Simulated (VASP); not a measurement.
# InReSb2Te (P-6m2) in VASP: single point with PBE

Aim: the single point of InReSb2Te with PBE.

All numbers are computed with VASP 6.6.1; they aren't measurements. Logs are shortened: lines on timing, memory, paths and dates and some standing lists are left out, and cuts for length are marked.

## 1. The cell of the first run

The structure is hexagonal, space group P-6m2 (No. 187). The conventional cell has a = 4.467 Å, b = 4.467 Å, c = 8.702 Å, α = 90.00°, β = 90.00°, γ = 120.00°. Within 4.1 Å of In (site symmetry -6m2) lie 6 Sb at 3.08 Å. Re (site symmetry -6m2) has 3 Te at 2.58 Å and 2 Sb at 2.67 Å within 3.4 Å. Sb (site symmetry 3m) has 1 Re at 2.67 Å and 3 In at 3.08 Å and 1 Sb at 3.36 Å within 3.5 Å. Within 3.4 Å of Te (site symmetry -6m2) lie 3 Re at 2.58 Å.

The cell was generated, and may not be a known phase.

## 2. Single point, PBE

INCAR reads:

```
PREC = Accurate
ENCUT = 600
EDIFF = 1E-6
ISMEAR = 0
SIGMA = 0.2
LREAL = False
LASPH = True
NELM = 120
ALGO = Normal
ISIF = 2
LWAVE = False
LCHARG = False
GGA = PE
NBANDS = 26
GGA_COMPAT = False
```

KPOINTS reads:

```
regular mesh
0
Gamma
  4 4 2
```

POSCAR reads:

```
InReSb2Te
1.0
    4.4666509842      0.0000000000      0.0000000000
   -2.2333254921      3.8682332221      0.0000000000
    0.0000000000      0.0000000000      8.7019442617
In Re Sb Te
1 1 2 1
Direct
    0.0000000000      0.0000000000      0.5000000000
    0.3333333333      0.6666666667      0.0000000000
    0.3333333333      0.6666666667      0.6931583771
    0.3333333333      0.6666666667      0.3068416229
    0.6666666667      0.3333333333      0.0000000000
```

Potentials or basis: VASP PAW PBE potentials, release 64 (In_d, Re, Sb, Te).

Launch:

```sh
cat potpaw_PBE.64/In_d/POTCAR potpaw_PBE.64/Re/POTCAR potpaw_PBE.64/Sb/POTCAR potpaw_PBE.64/Te/POTCAR > POTCAR
mpirun -np 1 vasp_std > vasp.out
```

OUTCAR:

```text
PREC = Accurate
   ENCUT = 600
   EDIFF = 1E-6
   ISMEAR = 0
   LREAL = False
   LASPH = True
   NELM = 120
   ISIF = 2
   GGA = PE

 ion  position               nearest neighbor table
   1  0.000  0.000  0.500-   3 3.08   4 3.08   3 3.08   4 3.08   3 3.08   4 3.08
   2  0.333  0.667  0.000-   5 2.58   5 2.58   5 2.58   3 2.67   4 2.67
   3  0.333  0.667  0.693-   2 2.67   1 3.08   1 3.08   1 3.08   4 3.36   5 3.71   5 3.71   5 3.71

   4  0.333  0.667  0.307-   2 2.67   1 3.08   1 3.08   1 3.08   3 3.36   5 3.71   5 3.71   5 3.71

   5  0.667  0.333  0.000-   2 2.58   2 2.58   2 2.58   3 3.71   4 3.71   3 3.71   4 3.71   4 3.71
                             3 3.71

  LATTYP: Found a hexagonal cell.
 ALAT       =     4.4666509842
 C/A-ratio  =     1.9482033166

  Lattice vectors:

 A1 = (   4.4666509842,   0.0000000000,   0.0000000000)
 A2 = (  -2.2333254921,   3.8682332221,   0.0000000000)
 A3 = (   0.0000000000,   0.0000000000,   8.7019442617)

Analysis of symmetry for initial positions (statically):
=====================================================================
 Subroutine PRICEL returns:
 Original cell was already a primitive cell.

 Routine SETGRP: Setting up the symmetry group for a
 hexagonal supercell.

 Subroutine GETGRP returns: Found 12 space group operations
 (whereof 12 operations were pure point group operations)
 out of a pool of 24 trial point group operations.

The static configuration has the point symmetry D_3h.

Analysis of symmetry for dynamics (positions and initial velocities):
=====================================================================
 Subroutine PRICEL returns:
 Original cell was already a primitive cell.

 Routine SETGRP: Setting up the symmetry group for a
 hexagonal supercell.

 Subroutine GETGRP returns: Found 12 space group operations
 (whereof 12 operations were pure point group operations)
 out of a pool of 24 trial point group operations.

The dynamic configuration has the point symmetry D_3h.

 Subroutine INISYM returns: Found 12 space group operations
 (whereof 12 operations are pure point group operations),
 and found     1 'primitive' translations

----------------------------------------------------------------------------------------

                                     Primitive cell

  volume of cell :     150.3526

  direct lattice vectors                    reciprocal lattice vectors
     4.466650984  0.000000000  0.000000000     0.223881383  0.129257977  0.000000000
    -2.233325492  3.868233222  0.000000000     0.000000000  0.258515954  0.000000000
     0.000000000  0.000000000  8.701944262     0.000000000  0.000000000  0.114916847

  length of vectors
     4.466650984  4.466650984  8.701944262     0.258515954  0.258515954  0.114916847

  position of ions in fractional coordinates (direct lattice)
     0.000000000  0.000000000  0.500000000
     0.333333333  0.666666667  0.000000000
     0.333333333  0.666666667  0.693158377
     0.333333333  0.666666667  0.306841623
     0.666666667  0.333333333  0.000000000

  ion indices of the primitive-cell ions
   primitive index   ion index
                 1           1
                 2           2
                 3           3
                 4           4
                 5           5

----------------------------------------------------------------------------------------

 KPOINTS: regular mesh

Automatic generation of k-mesh.
 Grid dimensions read from file:
 generate k-points for:    4    4    2

 Generating k-lattice:

  Cartesian coordinates                     Fractional coordinates (reciprocal lattice)
     0.055970346  0.032314494  0.000000000     0.250000000  0.000000000  0.000000000
     0.000000000  0.064628988  0.000000000     0.000000000  0.250000000  0.000000000
     0.000000000  0.000000000  0.057458424     0.000000000  0.000000000  0.500000000

  Length of vectors
     0.064628988  0.064628988  0.057458424

  Shift w.r.t. Gamma in fractional coordinates (k-lattice)
     0.000000000  0.000000000  0.000000000

 Subroutine IBZKPT returns following result:
 ===========================================

 Found      8 irreducible k-points:

 Following reciprocal coordinates:
            Coordinates               Weight
  0.000000  0.000000  0.000000      1.000000
  0.250000  0.000000  0.000000      6.000000
  0.500000  0.000000  0.000000      3.000000
  0.250000  0.250000  0.000000      6.000000
  0.000000  0.000000  0.500000      1.000000
  0.250000  0.000000  0.500000      6.000000
  0.500000  0.000000  0.500000      3.000000
  0.250000  0.250000  0.500000      6.000000
   k-points           NKPTS =      8   k-points in BZ     NKDIM =      8   number of bands    NBANDS=     26
   number of dos      NEDOS =    301   number of ions     NIONS =      5
   total plane-waves  NPLWV =  90720
   dimension x,y,z NGX =    36 NGY =   36 NGZ =   70
   dimension x,y,z NGXF=    72 NGYF=   72 NGZF=  140
   ions per type =               1   1   2   1
   NGX,Y,Z   is equivalent  to a cutoff of  13.40, 13.40, 13.37 a.u.
   NGXF,Y,Z  is equivalent  to a cutoff of  26.80, 26.80, 26.75 a.u.
 SYSTEM =  unknown system
   PREC   = accura    normal or accurate (medium, high low for compatibility)
   ISTART =      0    job   : 0-new  1-cont  2-samecut
   ICHARG =      2    charge: 1-file 2-atom 10-const
   ISPIN  =      1    spin polarized calculation?
   LNONCOLLINEAR =      F non collinear calculations
   LSORBIT =      F    spin-orbit coupling
   LASPH  =      T    aspherical Exc in radial PAW
   ENCUT  =  600.0 eV  44.10 Ry    6.64 a.u.   8.92  8.92 17.38*2*pi/ulx,y,z
   NELM   =    120;   NELMIN=  2; NELMDL= -5     # of ELM steps
   EDIFF  = 0.1E-05   stopping-criterion for ELM
   LREAL  =      F    real-space projection
   EDIFFG = 0.1E-04   stopping-criterion for IOM
   NSW    =      0    number of steps for IOM
   IBRION =     -1    ionic relax: 0-MD 1-quasi-New 2-CG
   NFREE  =      0    steps in history (QN), initial steepest desc. (CG)
   ISIF   =      2    stress and relaxation
   ISYM   =      2    0-nonsym 1-usesym 2-fastsym
   POTIM  = 0.5000    time-step for ionic-motion
   TEBEG  =    0.0;   TEEND  =   0.0 temperature during run
   PSTRESS=    0.0 pullay stress
   NELECT =      36.0000    total number of electrons
   NUPDOWN=      -1.0000    fix difference up-down
   EMIN   =  10.00;   EMAX   =-10.00  energy-range for DOS
   EFERMI =   0.00;   METHOD = LEGACY
   ISMEAR =     0;   SIGMA  =   0.20  broadening in eV -4-tet -1-fermi 0-gaus
   EFERMI_NEDOS =   21; number of points for ismear=-14 and -15
   IALGO  =     38    algorithm
   IMIX   =      4    mixing-type and parameters
     AMIX     =   0.40;   BMIX     =  1.00
     AMIX_MAG =   1.60;   BMIX_MAG =  1.00
  volume/ion in A,a.u.               =      30.07       202.93
  Fermi-wavevector in a.u.,A,eV,Ry     =   1.016573  1.921045 14.060549  1.033421
  Thomas-Fermi vector in A             =   2.149925
   LORBIT       =      0    0 simple, 1 ext, 2 COOP (PROOUT), +10 PAW based schemes
   GGA     = PE    functional components
   LHFCALC =     F    Hartree Fock is set to
   AEXX    =    0.0000 exact exchange contribution
   IVDW    =     0    specifies the selected vdW correction
   LEPSILON=     F    determine dielectric tensor
   LRPA    =     F    only Hartree local field effects (RPA)
 non-spin polarized calculation
 Gauss-broadening in eV      SIGMA  =   0.20
  energy-cutoff  :      600.00
  volume of cell :      150.35
 maximum number of plane-waves:      5028
 NGX is ok and might be reduce to    36

 number of electron      36.0000006 magnetization

 Free energy of the ion-electron system (eV)
  ---------------------------------------------------
  ext. energy  EPLUGINS =         0.00000000
  ---------------------------------------------------
  free energy    TOTEN  =       -24.13750822 eV

  energy without entropy =      -24.01272352  energy(sigma->0) =      -24.07511587

 E-fermi :   5.8429     XC(G=0):  -9.4450

 val. band max:        5.8402796438   @ k =   0.2500   0.2500   0.0000
 cond. band min:       5.8874607823   @ k =   0.2500   0.0000   0.5000
 fundamental gap:      0.0471811385
 Fermi energy:         5.8429307485

 k-point     1 :       0.0000    0.0000    0.0000
  band No.  band energies     occupation
      1      -8.7039      2.00000
      2      -8.7039      2.00000
      3      -8.6745      2.00000
      4      -8.6745      2.00000
      5      -8.6562      2.00000
      6      -6.9713      2.00000
[... 18 lines left out ...]
     25       9.6079      0.00000
     26       9.6777      0.00000

 k-point     2 :       0.2500    0.0000    0.0000
  band No.  band energies     occupation
      1      -8.7180      2.00000
      2      -8.6964      2.00000
      3      -8.6880      2.00000
      4      -8.6778      2.00000
      5      -8.6449      2.00000
      6      -6.6226      2.00000
[... 18 lines left out ...]
     25      10.0875      0.00000
     26      10.2095      0.00000

 k-point     3 :       0.5000    0.0000    0.0000
  band No.  band energies     occupation
      1      -8.7315      2.00000
      2      -8.7175      2.00000
      3      -8.6812      2.00000
      4      -8.6720      2.00000
      5      -8.6343      2.00000
      6      -6.2014      2.00000
[... 18 lines left out ...]
     25      10.2466      0.00000
     26      10.3324      0.00000

 k-point     4 :       0.2500    0.2500    0.0000
  band No.  band energies     occupation
      1      -8.7219      2.00000
      2      -8.7130      2.00000
      3      -8.6856      2.00000
      4      -8.6807      2.00000
      5      -8.6355      2.00000
      6      -6.2062      2.00000
[... 18 lines left out ...]
     25      10.4740      0.00000
     26      11.4037      0.00000

 k-point     5 :       0.0000    0.0000    0.5000
  band No.  band energies     occupation
      1      -8.7039      2.00000
      2      -8.7039      2.00000
      3      -8.6744      2.00000
      4      -8.6744      2.00000
      5      -8.6561      2.00000
      6      -6.9473      2.00000
[... 18 lines left out ...]
     25       9.2638      0.00000
     26       9.4018      0.00000

 k-point     6 :       0.2500    0.0000    0.5000
  band No.  band energies     occupation
      1      -8.7179      2.00000
      2      -8.6969      2.00000
      3      -8.6880      2.00000
      4      -8.6778      2.00000
      5      -8.6448      2.00000
      6      -6.6051      2.00000
[... 18 lines left out ...]
     25       9.9313      0.00000
     26      10.6564      0.00000

 k-point     7 :       0.5000    0.0000    0.5000
  band No.  band energies     occupation
      1      -8.7312      2.00000
      2      -8.7182      2.00000
      3      -8.6812      2.00000
      4      -8.6720      2.00000
      5      -8.6343      2.00000
      6      -6.1967      2.00000
[... 18 lines left out ...]
     25      10.1432      0.00000
     26      11.3289      0.00000

 k-point     8 :       0.2500    0.2500    0.5000
  band No.  band energies     occupation
      1      -8.7217      2.00000
      2      -8.7137      2.00000
      3      -8.6856      2.00000
      4      -8.6807      2.00000
      5      -8.6354      2.00000
      6      -6.2010      2.00000
[... 18 lines left out ...]
     25      10.5310      0.00000
     26      10.9428      0.00000

------------------------ aborting loop because EDIFF is reached ----------------------------------------

  FORCE on cell =-STRESS in cart. coord.  units (eV):
  Direction    XX          YY          ZZ          XY          YZ          ZX
  --------------------------------------------------------------------------------------
  -------------------------------------------------------------------------------------
  Total       -0.2471754     -0.2471754     -0.4934427      0.0000000      0.0000000     -0.0000000
  in kB       -2.6339336     -2.6339336     -5.2581908      0.0000000      0.0000000     -0.0000000
  external PRESSURE =      -3.5086860 kB  Pullay stress =       0.0000000 kB

 VOLUME and BASIS-vectors are now :
 -----------------------------------------------------------------------------
  energy-cutoff  :      600.00
  volume of cell :      150.35
      direct lattice vectors                 reciprocal lattice vectors
     4.466650984  0.000000000  0.000000000     0.223881383  0.129257977  0.000000000
    -2.233325492  3.868233222  0.000000000     0.000000000  0.258515954  0.000000000
     0.000000000  0.000000000  8.701944262     0.000000000  0.000000000  0.114916847

 POSITION                                       TOTAL-FORCE (eV/Angst)
 -----------------------------------------------------------------------------------
      0.00000      0.00000      4.35097         0.000000     -0.000000      0.000000
     -0.00000      2.57882      0.00000         0.000000     -0.000000      0.000000
     -0.00000      2.57882      6.03183         0.000000     -0.000000      0.002029
     -0.00000      2.57882      2.67012        -0.000000     -0.000000     -0.002029
      2.23333      1.28941      0.00000        -0.000000      0.000000      0.000000
 -----------------------------------------------------------------------------------
    total drift:                                0.000000     -0.000000      0.000000

  FREE ENERGIE OF THE ION-ELECTRON SYSTEM (eV)
  ---------------------------------------------------
  free  energy   TOTEN  =       -24.1375082176 eV

  energy  without entropy=      -24.0127235238  energy(sigma->0) =      -24.07511587
```

Wall time 54 s (1 thread of Intel Xeon 8481C, shared host); peak memory 0.31 GiB.

Results:

```
Free energy            : -24.1375 eV
Pressure               : -0.4 GPa
Band gap on the k mesh : zero (bands 18 and 19 overlap by 1.81 eV)
```

Forces on the atoms (eV/Å):
```
In   0.000  0.000  0.000
Re   0.000  0.000  0.000
Sb   0.000  0.000  0.002
Sb   0.000  0.000 -0.002
Te   0.000  0.000  0.000
```

Caveat: the k points lie up to 0.41 Å⁻¹ apart, too coarse for converged energies and pressures of a metal; spin-orbit coupling is left out, which moves the levels of the heavy elements.

The gap in the log of VASP goes by the Fermi energy; the results here count the filled bands.